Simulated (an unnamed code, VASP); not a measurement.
Li2B3: VASP beside the unnamed code

```
Li B
1.0
     1.77832    1.02672    3.81144
    -1.77832    1.02672    3.81144
     0.00000   -2.05343    3.81144
Li B
2 3
Direct
  0.59572 0.59572 0.59572
  0.82677 0.82677 0.82677
  0.21116 0.71124 0.21116
  0.21116 0.21116 0.71124
  0.71124 0.21116 0.21116
```

Alike in both runs: functional PBE; k mesh 5 × 5 × 5; occupations gaussian, width 0.2 eV; no spin polarisation.

The unnamed code relaxed the structure, and its values are those at the end. VASP's run is a single point on that final structure, the one shown.

|  | VASP | unnamed code |
| --- | --- | --- |
| version | VASP 6.6.1 | unnamed code |
| potentials or method | VASP PAW PBE potentials, release 64 (Li_sv, B) | scalar-relativistic, plane waves, PAW |
| plane-wave cutoff (eV) | 750 | 420 |
| valence electrons in the cell | 15 | 15 |

The unnamed code gave:

- gap on the k mesh at the Fermi level (eV): none
- pressure (GPa): -0.3
- rms of the force components (eV/Å): 0.003

Task: What did VASP give for the same quantities?

Result: gap on the k mesh at the Fermi level (eV): none; pressure (GPa): -0.3; rms of the force components (eV/Å): 0.005.

A gap of «none» marks a metal or a gap that the smearing closes.

The k mesh is coarse, so the values compare programs but aren't converged.

Cost of the runs:

- unnamed code: 12 s of wall time on 1 thread of an Arm Neoverse V1, started by `dft run input.yaml --threads 1 --pin off --max-ram 2560MiB --backend cpu --events-out ev --progress --plain --runs-dir out`.

Each run was timed once on a host shared with other jobs, which can slow it. The unnamed code's time covers its whole relaxation, of 7 steps. The unnamed code was a development build. These times show the scale of the cost.
